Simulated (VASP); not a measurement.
# WC4 (P6/mmm) in VASP: notebook

The runs below take WC4 through relaxation of cell and atoms, single point, with PBE.

Everything below comes from runs of VASP 6.6.1. Logs are shortened: lines on timing, memory, paths and dates and some standing lists are left out, and cuts for length are marked.

### 1 The cell of the first run

It takes space group P6/mmm (No. 191, hexagonal). The conventional cell has a = 2.511 Å, b = 2.511 Å, c = 14.008 Å, α = 90.00°, β = 90.00°, γ = 120.00°. Within 3.3 Å of W (site symmetry 6/mmm) lie 6 W at 2.51 Å. C (site symmetry 3m) has 3 C at 1.45 Å within 1.9 Å.

### 2 Relaxation of cell and atoms, PBE

Input file INCAR:

```
SYSTEM = WC4
PREC = Accurate
ENCUT = 600
EDIFF = 1E-6
ISMEAR = 0
SIGMA = 0.1
LREAL = .FALSE.
LASPH = .TRUE.
NELM = 100
ALGO = Normal
ISIF = 3
LWAVE = .FALSE.
LCHARG = .FALSE.
GGA = PE
IBRION = 2
NSW = 100
EDIFFG = -0.01
```

Input file KPOINTS:

```
regular mesh
0
G
  12 12 4
  0 0 0
```

Input file POSCAR:

```
WC4
1.0
    2.5110632489      0.0000000000      0.0000000000
   -1.2555316244      2.1746445641      0.0000000000
    0.0000000000      0.0000000000     14.0077174579
W C
1 4
Direct
    0.0000000000      0.0000000000      0.0000000000
    0.6666666667      0.3333333333      0.3424827808
    0.3333333333      0.6666666667      0.3424827808
    0.3333333333      0.6666666667      0.6575172192
    0.6666666667      0.3333333333      0.6575172192
```

Potentials or basis: VASP PAW PBE potentials, release 64 (W_sv, C).

Command:

```bash
cat potpaw_PBE.64/W_sv/POTCAR potpaw_PBE.64/C/POTCAR > POTCAR
mpirun -np 1 vasp_std > vasp.out
```

OUTCAR:

```text
SYSTEM = WC4
   PREC = Accurate
   ENCUT = 600
   EDIFF = 1E-6
   ISMEAR = 0
   LREAL = .FALSE.
   LASPH = .TRUE.
   NELM = 100
   ISIF = 3
   GGA = PE
   IBRION = 2
   NSW = 100
   EDIFFG = -0.01

 ion  position               nearest neighbor table
   1  0.000  0.000  0.000-
   2  0.667  0.333  0.342-   3 1.45   3 1.45   3 1.45
   3  0.333  0.667  0.342-   2 1.45   2 1.45   2 1.45
   4  0.333  0.667  0.658-   5 1.45   5 1.45   5 1.45
   5  0.667  0.333  0.658-   4 1.45   4 1.45   4 1.45

  LATTYP: Found a hexagonal cell.
 ALAT       =     2.5110632489
 C/A-ratio  =     5.5784008882

  Lattice vectors:

 A1 = (   2.5110632489,   0.0000000000,   0.0000000000)
 A2 = (  -1.2555316244,   2.1746445641,   0.0000000000)
 A3 = (   0.0000000000,   0.0000000000,  14.0077174579)

Analysis of symmetry for initial positions (statically):
=====================================================================
 Subroutine PRICEL returns:
 Original cell was already a primitive cell.

 Routine SETGRP: Setting up the symmetry group for a
 hexagonal supercell.

 Subroutine GETGRP returns: Found 24 space group operations
 (whereof 24 operations were pure point group operations)
 out of a pool of 24 trial point group operations.

The static configuration has the point symmetry D_6h.

Analysis of symmetry for dynamics (positions and initial velocities):
=====================================================================
 Subroutine PRICEL returns:
 Original cell was already a primitive cell.

 Routine SETGRP: Setting up the symmetry group for a
 hexagonal supercell.

 Subroutine GETGRP returns: Found 24 space group operations
 (whereof 24 operations were pure point group operations)
 out of a pool of 24 trial point group operations.

The dynamic configuration has the point symmetry D_6h.

 Subroutine INISYM returns: Found 24 space group operations
 (whereof 24 operations are pure point group operations),
 and found     1 'primitive' translations

----------------------------------------------------------------------------------------

                                     Primitive cell

  volume of cell :      76.4915

  direct lattice vectors                    reciprocal lattice vectors
     2.511063249  0.000000000  0.000000000     0.398237679  0.229922631  0.000000000
[... 108 lines left out ...]
   EFERMI_NEDOS =   21; number of points for ismear=-14 and -15
   IALGO  =     38    algorithm
   IMIX   =      4    mixing-type and parameters
     AMIX     =   0.40;   BMIX     =  1.00
     AMIX_MAG =   1.60;   BMIX_MAG =  1.00
  volume/ion in A,a.u.               =      15.30       103.24
  Fermi-wavevector in a.u.,A,eV,Ry     =   1.198333  2.264521 19.537989  1.436002
  Thomas-Fermi vector in A             =   2.334225
   LORBIT       =      0    0 simple, 1 ext, 2 COOP (PROOUT), +10 PAW based schemes
   GGA     = PE    functional components
   LHFCALC =     F    Hartree Fock is set to
   AEXX    =    0.0000 exact exchange contribution
   IVDW    =     0    specifies the selected vdW correction
   LEPSILON=     F    determine dielectric tensor
   LRPA    =     F    only Hartree local field effects (RPA)
 conjugate gradient relaxation of ions
 non-spin polarized calculation
 Gauss-broadening in eV      SIGMA  =   0.10
  energy-cutoff  :      600.00
  volume of cell :       76.49
 maximum number of plane-waves:      2592
 NGX is ok and might be reduce to    20

--------------------------------------- Ionic step        1  -------------------------------------------

 number of electron      29.9999998 magnetization

 Free energy of the ion-electron system (eV)
  ---------------------------------------------------
  ext. energy  EPLUGINS =         0.00000000
  ---------------------------------------------------
  free energy    TOTEN  =       -46.83180341 eV

  energy without entropy =      -46.82382151  energy(sigma->0) =      -46.82781246

------------------------ aborting loop because EDIFF is reached ----------------------------------------

  FORCE on cell =-STRESS in cart. coord.  units (eV):
  Direction    XX          YY          ZZ          XY          YZ          ZX
  --------------------------------------------------------------------------------------
  -------------------------------------------------------------------------------------
  Total        0.2572017      0.2572017     -0.0473457      0.0000000     -0.0000000     -0.0000000
  in kB        5.3872995      5.3872995     -0.9916951      0.0000000     -0.0000000     -0.0000000
  external PRESSURE =       3.2609680 kB  Pullay stress =       0.0000000 kB
[... 98 lines left out ...]
  FREE ENERGIE OF THE ION-ELECTRON SYSTEM (eV)
  ---------------------------------------------------
  free  energy   TOTEN  =       -46.8319773436 eV

  energy  without entropy=      -46.8239723733  energy(sigma->0) =      -46.82797486

[... ionic steps 4 to 14 ...]

--------------------------------------- Ionic step       15  -------------------------------------------

 number of electron      30.0000001 magnetization

------------------------ aborting loop because EDIFF is reached ----------------------------------------
[... 73 lines left out ...]
--------------------------------------- Ionic step       17  -------------------------------------------

 number of electron      30.0000000 magnetization

 Free energy of the ion-electron system (eV)
  ---------------------------------------------------
  ext. energy  EPLUGINS =         0.00000000
  ---------------------------------------------------
  free energy    TOTEN  =       -46.83294474 eV

  energy without entropy =      -46.82510861  energy(sigma->0) =      -46.82902667

 E-fermi :   3.0912     XC(G=0):  -9.0555

 val. band max:        3.0579250954   @ k =   0.2500   0.0833   0.5000
 cond. band min:       3.1211925710   @ k =   0.3333   0.3333   0.0000
 fundamental gap:      0.0632674757
 Fermi energy:         3.0911739344

 k-point     1 :       0.0000    0.0000    0.0000
  band No.  band energies     occupation
      1     -70.8087      2.00000
      2     -35.2069      2.00000
      3     -33.6442      2.00000
      4     -33.6442      2.00000
      5     -15.9100      2.00000
      6     -15.8915      2.00000
[... 505 lines left out ...]
      6     -13.3992      2.00000
[... 11 lines left out ...]
     18       7.7915      0.00000
     19       7.9358      0.00000

 [... further k-points ...]
[... 5 lines left out ...]
  --------------------------------------------------------------------------------------
  -------------------------------------------------------------------------------------
  Total       -0.0066897     -0.0066897      0.0073744     -0.0000000     -0.0000000     -0.0000000
  in kB       -0.1445511     -0.1445511      0.1593449     -0.0000000     -0.0000000     -0.0000000
  external PRESSURE =      -0.0432525 kB  Pullay stress =       0.0000000 kB
[... 20 lines left out ...]
  FREE ENERGIE OF THE ION-ELECTRON SYSTEM (eV)
  ---------------------------------------------------
  free  energy   TOTEN  =       -46.8329447385 eV

  energy  without entropy=      -46.8251086084  energy(sigma->0) =      -46.82902667

 reached required accuracy - stopping structural energy minimisation
```

CONTCAR:

```text
WC4
   1.00000000000000
     2.5126798565207356    0.0000000000000359   -0.0000000000000000
    -1.2563399282103043    2.1760445873675724   -0.0000000000000000
    -0.0000000000000000    0.0000000000000000   13.5610407551682819
  W               C
     1     4
Direct
     0.0000000000000000    0.0000000000000000    0.0000000000000000
     0.6666666667000030    0.3333333332999970    0.3425053466349416
     0.3333333332999970    0.6666666667000030    0.3425053466349416
     0.3333333332999970    0.6666666667000030    0.6574946533650584
     0.6666666667000030    0.3333333332999970    0.6574946533650584

  0.00000000E+00  0.00000000E+00  0.00000000E+00
  0.00000000E+00  0.00000000E+00  0.00000000E+00
  0.00000000E+00  0.00000000E+00  0.00000000E+00
  0.00000000E+00  0.00000000E+00  0.00000000E+00
  0.00000000E+00  0.00000000E+00  0.00000000E+00
```

Wall time 6.7 min (1 thread of AMD EPYC 9R45 (Zen 5), shared host); peak memory 0.25 GiB.

What came out:

- Free energy: -46.8329 eV
- Relaxed volume: 14.83 Å³/atom
- Relaxed cell: a = 2.513 Å, b = 2.513 Å, c = 13.561 Å, α = 90.00°, β = 90.00°, γ = 120.00°
- Space group after relaxing (to 0.1 Å): P6/mmm (No. 191)
- Energy gained by relaxing: 0.2 meV/atom
- Ionic steps: 17
- Pressure after relaxing: 0.0 GPa
- Band gap on the k mesh: zero (bands 15 and 16 overlap by 2.49 eV)

The path:
```
step  energy change (eV)  largest force (eV/Å)  pressure (GPa)  volume (Å³)
   1              0.0000                0.0000            0.33        76.49
   2              0.0011                0.0001           -1.00        76.84
   3             -0.0002                0.0001           -0.04        76.59
   4             -0.0002                0.0001           -0.04        76.59
   5             -0.0002                0.0001           -0.05        76.59
   6             -0.0002                0.0000           -0.07        76.55
   7             -0.0003                0.0002           -0.09        76.44
   8             -0.0004                0.0004           -0.13        76.21
   9             -0.0007                0.0005           -0.22        75.76
  10             -0.0009                0.0007           -0.40        74.86
  11             -0.0009                0.0007           -0.41        74.85
  12             -0.0009                0.0006           -0.39        74.81
  13             -0.0009                0.0006           -0.34        74.74
  14             -0.0010                0.0008           -0.26        74.60
  15             -0.0011                0.0008           -0.11        74.32
  16             -0.0011                0.0012            0.21        73.76
  17             -0.0011                0.0007            0.00        74.15
```

Final structure:
```
W C
1.0
     2.51268    0.00000    0.00000
    -1.25634    2.17604    0.00000
     0.00000    0.00000   13.56104
W C
1 4
Cartesian
  0.0000 0.0000 0.0000
  1.2563 0.7253 4.6447
  0.0000 1.4507 4.6447
  0.0000 1.4507 8.9163
  1.2563 0.7253 8.9163
```

Levels at points of the mesh, in eV from the Fermi level:
```
           k point  band 11  band 12  band 13  band 14  band 15  band 16  band 17  band 18  band 19
(0.00, 0.00, 0.00)    -2.99    -2.99    -2.99    -2.44    -0.31    -0.31     0.11     4.10     4.89
(0.50, 0.00, 0.00)    -6.03    -3.68    -2.23    -2.07     1.31     1.71     1.86     3.03     4.33
(0.00, 0.00, 0.50)    -2.99    -2.99    -2.99    -2.44    -0.31    -0.31     0.08     4.35     4.89
(0.50, 0.00, 0.50)    -6.03    -3.68    -2.22    -2.08     1.33     1.63     1.91     3.03     4.33
```

Caveat: spin-orbit coupling is left out, which moves the levels of the heavy elements.

[end of part 1 of 2]

The gap in the log of VASP goes by the Fermi energy; the results here count the filled bands.